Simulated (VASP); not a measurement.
Set up this calculation in VASP 6.6.1, as the native input.

* Task: single point
* Functional: PBE
* Potentials or basis: VASP PAW PBE potentials, release 64 (K_sv, Sr_sv)
* Cutoff: 520 eV
* k mesh: 4 × 4 × 4
* Occupations: gaussian, width 0.1 eV
* Spin: no spin polarisation
* Dipole correction: no
* Further INCAR settings: ALGO = Fast; EDIFF = 1e-06; NBANDS = 37

The structure of K2Sr lies in POSCAR:

```
K2Sr
1.0
   10.8609663740      0.0000000000      0.0000000000
    0.0000000000     10.8609663740      0.0000000000
    0.0000000000      0.0000000000      4.5317145772
K Sr
4 2
Direct
    0.2642043990      0.2642043990      0.0000000000
    0.2357956010      0.7642043990      0.5000000000
    0.7357956010      0.7357956010      0.0000000000
    0.7642043990      0.2357956010      0.5000000000
    0.0000000000      0.0000000000      0.0000000000
    0.5000000000      0.5000000000      0.5000000000
```

These files were run (other wordings do the same):

INCAR

```
SYSTEM = K2Sr
PREC = Accurate
ENCUT = 520
EDIFF = 1E-6
ISMEAR = 0
SIGMA = 0.1
LREAL = .False.
LASPH = .True.
NELM = 60
ALGO = Fast
ISIF = 2
LWAVE = .False.
LCHARG = .True.
GGA = PE
LELF = .True.
LVHAR = .True.
NBANDS = 37
```

KPOINTS

```
regular mesh
0
Gamma
  4 4 4
  0 0 0
```

Potentials or basis: VASP PAW PBE potentials, release 64 (K_sv, Sr_sv).

Launch:

```console
$ cat potpaw_PBE.64/K_sv/POTCAR potpaw_PBE.64/Sr_sv/POTCAR > POTCAR
$ mpirun -np 1 vasp_std > vasp.out
```

Results of the run:

```json
{
 "Pressure": "0.2 GPa",
 "Largest force": "0.013 eV/Å",
 "Band gap on the k mesh": "zero (bands 28 and 29 overlap by 0.53 eV)"
}
```

Wall time 22 min on 1 thread of Intel(R) Xeon(R) Platinum 8259CL CPU @ 2.50GHz (Skylake/Cascade Lake), with other jobs on the host, peak memory 0.76 GiB.
